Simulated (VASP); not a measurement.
Write the native input for VASP 6.6.1 that does the following.

| Property | Result |
| --- | --- |
| Task | single point |
| Functional | PBEsol |
| Potentials or basis | VASP PAW PBE potentials, release 64 (W_sv, S) |
| Cutoff | 500 eV |
| k mesh | 8 × 8 × 1 |
| Occupations | methfessel-paxton, width 0.15 eV |
| Spin | no spin polarisation |
| Dipole correction | no |
| Further INCAR settings | ALGO = Normal; EDIFF = 1e-06; NBANDS = 35 |

The structure of WS2 lies in POSCAR:

```
WS2
1.0
    3.1255816545      0.0000000000      0.0000000000
   -1.5627903363      2.7068322704      0.0000000000
    0.0000000000      0.0000000000     23.2402746465
W S
2 4
Direct
    0.3333333333      0.6666666667      0.6373180000
    0.6666666667      0.3333333333      0.3626820000
    0.3333333333      0.6666666667      0.2968160000
    0.6666666667      0.3333333333      0.5714420000
    0.3333333333      0.6666666667      0.4285580000
    0.6666666667      0.3333333333      0.7031840000
```

These files were run (other wordings do the same):

INCAR

```
  PREC = Accurate
  ENCUT = 500
  EDIFF = 1E-6
  ISMEAR = 1
  SIGMA = 0.15
  LREAL = False
  LASPH = True
  NELM = 120
  ALGO = Normal
  ISIF = 2
  LWAVE = False
  LCHARG = False
  GGA = PS
  NBANDS = 35
  GGA_COMPAT = False
```

KPOINTS

```
regular mesh
0
Gamma
  8 8 1
```

Potentials or basis: VASP PAW PBE potentials, release 64 (W_sv, S).

Launch:

```sh
$ cat potpaw_PBE.64/W_sv/POTCAR potpaw_PBE.64/S/POTCAR > POTCAR
$ mpirun -np 1 vasp_std > vasp.out
```

Results of the run:

```
Largest force          : 0.985 eV/Å
Band gap on the k mesh : 1.75 eV (least direct gap 2.39 eV)
```

Caveat: there is no dipole correction, which matters where the two faces differ; the PAW data sets were made with another functional, which shifts forces and pressure a little; spin-orbit coupling is left out, which moves the levels of the heavy elements.

Wall time 110 s on 1 thread of Intel Xeon 8481C, with other jobs on the host, peak memory 0.32 GiB.
